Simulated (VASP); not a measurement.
The system is LiAg3.

```
CELL_PARAMETERS angstrom
4.05000 0.00000 0.00000
0.00000 4.05000 0.00000
0.00000 0.00000 4.05000
ATOMIC_POSITIONS crystal
Li 0.00000 0.00000 0.00000
Ag 0.00000 0.50000 0.50000
Ag 0.50000 0.00000 0.50000
Ag 0.50000 0.50000 0.00000
```

```yaml
Program: VASP 6.6.1
Task: relaxation of cell and atoms
Functional: LDA
Potentials_or_basis: VASP PAW LDA potentials, release 64 (Li_sv, Ag)
Cutoff: 750 eV
k_mesh: 4 × 4 × 4
Occupations: fermi-dirac, width 0.05 eV
Spin: no spin polarisation
```

At the start: pressure -7.1 GPa; volume 16.61 Å³/atom.

Problem. Where does the relaxation end?

Solution. Over 3 steps the energy falls by 34.0 meV/atom and the volume is 15.21 Å³/atom (-8.4 %); space group Pm-3m (No. 221, to 0.1 Å) before and after.

The path:
```
step  energy change (eV)  largest force (eV/Å)  pressure (GPa)  volume (Å³)
   1              0.0000                0.0000           -7.10        66.43
   2             -0.1271                0.0000            2.29        59.60
   3             -0.1359                0.0000            0.01        60.85
```

Final structure:
```
CELL_PARAMETERS angstrom
3.93334 0.00000 0.00000
0.00000 3.93334 0.00000
0.00000 0.00000 3.93334
ATOMIC_POSITIONS crystal
Li 0.00000 0.00000 0.00000
Ag 0.00000 0.50000 0.50000
Ag 0.50000 0.00000 0.50000
Ag 0.50000 0.50000 0.00000
```

Caveat: the k points lie up to 0.40 Å⁻¹ apart in the final cell, too coarse for converged energies and pressures of a metal.

Cost: the LDA cell relaxation behind this (4 atoms in its input) took 97 s on one MPI rank of Intel Xeon (Emerald Rapids). The command was `mpirun -np 1 vasp_std > vasp.out`. The host was shared, so the time is rough.
